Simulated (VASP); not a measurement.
Write the native input for VASP 6.6.1 that does the following.

```yaml
Task: single point
Functional: PBE-based screened hybrid with 40 % exact exchange
Potentials_or_basis: VASP PAW PBE potentials, release 64 (Na_pv, H)
Cutoff: 400 eV
k_mesh: 4 × 4 × 4
Occupations: gaussian, width 0.01 eV
Spin: no spin polarisation
Dipole_correction: no
Grid_for_exact_exchange_PRECFOCK: Normal
Share_of_exact_exchange: 0.4
Further_INCAR_settings: ALGO = Normal; EDIFF = 1e-06; NBANDS = 11
Screening_parameter: 0.2078 1/Å
```

Crystal: NaH.

```xyz
2
Lattice="0.0000 2.3975 2.3975 2.3975 0.0000 2.3975 2.3975 2.3975 0.0000" Properties=species:S:1:pos:R:3 pbc="T T T"
Na    0.0000    0.0000    0.0000
H     2.3975    2.3975    2.3975
```

The input as run:

POSCAR

```
NaH
1.0
    0.0000000000      2.3975122917      2.3975122917
    2.3975122917      0.0000000000      2.3975122917
    2.3975122917      2.3975122917      0.0000000000
Na H
1 1
Direct
    0.0000000000      0.0000000000      0.0000000000
    0.5000000000      0.5000000000      0.5000000000
```

INCAR.step1

```
SYSTEM = NaH
ALGO     = Normal         ! electronic algorithm
EDIFF    = 1E-5           ! SCF threshold, eV
ENCUT    = 400            ! plane-wave cutoff, eV
GGA      = PE             ! functional
GGA_COMPAT= .FALSE.      
ISIF     = 2              ! what is computed and relaxed
ISMEAR   = 0              ! smearing method
LASPH    = .TRUE.         ! aspherical terms in the spheres
LCHARG   = .FALSE.        ! write CHGCAR
LREAL    = .FALSE.        ! projectors in reciprocal space
LWAVE    = .TRUE.         ! write WAVECAR
NBANDS   = 11             ! bands
NELM     = 120            ! most SCF steps
PREC     = Accurate       ! precision mode
SIGMA    = 0.01           ! smearing width, eV
```

INCAR.step2

```
SYSTEM = NaH
AEXX     = 0.4            ! exact-exchange fraction
ALGO     = Normal         ! electronic algorithm
EDIFF    = 1E-6           ! SCF threshold, eV
ENCUT    = 400            ! plane-wave cutoff, eV
GGA      = PE             ! functional
GGA_COMPAT= .FALSE.      
HFSCREEN = 0.2078         ! screening, 1/A
ISIF     = 2              ! what is computed and relaxed
ISMEAR   = 0              ! smearing method
ISTART   = 1            
LASPH    = .TRUE.         ! aspherical terms in the spheres
LCHARG   = .FALSE.        ! write CHGCAR
LHFCALC  = .TRUE.         ! exact exchange
LREAL    = .FALSE.        ! projectors in reciprocal space
LWAVE    = .FALSE.        ! write WAVECAR
NBANDS   = 11             ! bands
NELM     = 120            ! most SCF steps
PREC     = Accurate       ! precision mode
PRECFOCK = Normal       
SIGMA    = 0.01           ! smearing width, eV
```

KPOINTS

```
k-points
0
G
  4 4 4
  0 0 0
```

Potentials or basis: VASP PAW PBE potentials, release 64 (Na_pv, H).

The run is started by

```sh
$ cat potpaw_PBE.64/Na_pv/POTCAR potpaw_PBE.64/H/POTCAR > POTCAR
$ cp INCAR.step1 INCAR
$ mpirun -np 1 vasp_std > vasp.out
$ cp INCAR.step2 INCAR
$ mpirun -np 1 vasp_std > vasp.out
```

Results of the run:

The pressure is -0.6 GPa and the band gap on the k mesh is 5.49 eV (least direct gap 6.51 eV).

Caveat: the k points lie up to 0.57 Å⁻¹ apart; the structure was generated, so it needn't be the stable form of NaH; the PAW data sets were made with another functional, which shifts forces and pressure a little.

It took 110 s on 1 thread of Intel Xeon 8259CL, on a shared host, peak memory 0.23 GiB.
